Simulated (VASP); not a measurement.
The system is Eu.

```
CELL_PARAMETERS angstrom
4.55100 0.00000 0.00000
0.00000 4.55100 0.00000
0.00000 0.00000 4.55100
ATOMIC_POSITIONS crystal
Eu 0.00000 0.00000 0.00000
Eu 0.50000 0.50000 0.50000
```

* Program: VASP 6.6.1
* Task: relaxation of cell and atoms
* Functional: LDA
* Potentials or basis: VASP PAW PBE potentials, release 64 (Eu)
* Cutoff: 600 eV
* k mesh: 7 × 7 × 7
* Occupations: fermi-dirac, width 0.05 eV
* Spin: collinear spin, antiferromagnetic start
* Starting moments: [7.0, -7.0] μB

At the start: pressure -3.6 GPa; volume 47.13 Å³/atom.

Question: How do energy, volume and symmetry change on relaxing?

Answer: Over 19 steps the energy falls by 180.3 meV/atom and the volume is 34.24 Å³/atom (-27.4 %); space group Im-3m (No. 229, to 0.1 Å) before and after; moment 0.00 μB per cell.

The path:
| step | energy change (eV) | largest force (eV/Å) | pressure (GPa) | volume (Å³) |
| --- | --- | --- | --- | --- |
| 1 | 0.0000 | 0.0000 | -3.55 | 94.26 |
| 2 | -0.2585 | 0.0000 | -2.32 | 80.71 |
| 3 | -0.3490 | 0.0000 | -0.96 | 72.36 |
| 4 | -0.2193 | 0.0000 | 4.53 | 57.42 |
| 5 | -0.3604 | 0.0000 | -0.17 | 69.03 |
| 6 | -0.3605 | 0.0000 | 1.02 | 68.39 |
| 7 | -0.3558 | 0.0000 | -0.72 | 71.00 |
| 8 | -0.3593 | 0.0000 | -0.39 | 69.88 |
| 9 | -0.3600 | 0.0000 | -0.23 | 69.46 |
| 10 | -0.3605 | 0.0000 | -0.16 | 68.95 |
| 11 | -0.3606 | 0.0000 | -0.05 | 68.67 |
| 12 | -0.3606 | 0.0000 | -0.07 | 68.57 |
| 13 | -0.3606 | 0.0000 | -0.48 | 68.48 |
| 14 | -0.3605 | 0.0000 | 0.07 | 68.43 |
| 15 | -0.3605 | 0.0000 | 0.15 | 68.44 |
| 16 | -0.3606 | 0.0000 | 0.21 | 68.46 |
| 17 | -0.3606 | 0.0000 | 0.15 | 68.47 |
| 18 | -0.3606 | 0.0000 | 0.08 | 68.47 |
| 19 | -0.3606 | 0.0000 | 0.02 | 68.48 |

Final structure:
```cif
data_structure
_symmetry_space_group_name_H-M 'P 1'
_symmetry_Int_Tables_number 1
_cell_length_a 4.0911
_cell_length_b 4.0911
_cell_length_c 4.0911
_cell_angle_alpha 90.000
_cell_angle_beta 90.000
_cell_angle_gamma 90.000
_cell_volume 68.48
loop_
_atom_site_label
_atom_site_type_symbol
_atom_site_fract_x
_atom_site_fract_y
_atom_site_fract_z
_atom_site_occupancy
Eu1 Eu 0.00000 0.00000 0.00000 1
Eu2 Eu 0.50000 0.50000 0.50000 1
```

Caveat: the volume moved by over 15 % at a fixed basis, so the end points are rough; the antiferromagnetic order is the one typed at the start, and another may lie lower; the PAW data sets were made with another functional, which shifts forces and pressure a little; semilocal functionals describe open f shells poorly, which spoils levels, moments and volumes.

Cost: the LDA cell relaxation behind this (2 atoms in its input) took 36 min (wall time) on one MPI rank of Intel Xeon Platinum 8488C (Sapphire Rapids). Command: `mpirun -np 1 vasp_std > vasp.out`. The host was shared, so the time is rough.
